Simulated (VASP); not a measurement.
Input of a VASP 6.6.1 run:

The input INCAR:

```
SYSTEM = B3C
ALGO = Normal ; EDIFF = 1E-6
ENCUT = 600 ; GGA = PE
GGA_COMPAT = .False. ; ISIF = 2
ISMEAR = 0 ; LASPH = .True.
LCHARG = .False. ; LREAL = .False.
LWAVE = .False. ; NBANDS = 14
NELM = 120 ; PREC = Accurate
SIGMA = 0.2
```

The input KPOINTS:

```
k-points
0
Gamma
  5 5 7
  0 0 0
```

The input POSCAR:

```
B3C
1.0
    3.0179848730      0.0000000000      0.0000000000
    0.0000000000      3.0179848730      0.0000000000
    0.0000000000      0.0000000000      2.7243829390
B C
3 1
Direct
    0.0000000000      0.0000000000      0.5000000000
    0.0000000000      0.5000000000      0.0000000000
    0.5000000000      0.0000000000      0.0000000000
    0.5000000000      0.5000000000      0.5000000000
```

Potentials or basis: VASP PAW PBE potentials, release 64 (B, C).

Run with:

```console
$ cat potpaw_PBE.64/B/POTCAR potpaw_PBE.64/C/POTCAR > POTCAR
$ mpirun -np 1 vasp_std > vasp.out
```

(1) What does it give for the pressure?

Results:

(1) -0.1 GPa.

Caveat: the k points lie up to 0.42 Å⁻¹ apart.

The PBE single point behind this (4 atoms in its input) took 8.6 s of wall time on one MPI rank of AMD EPYC 9R45 (Zen 5). The host was shared, so the time is rough.
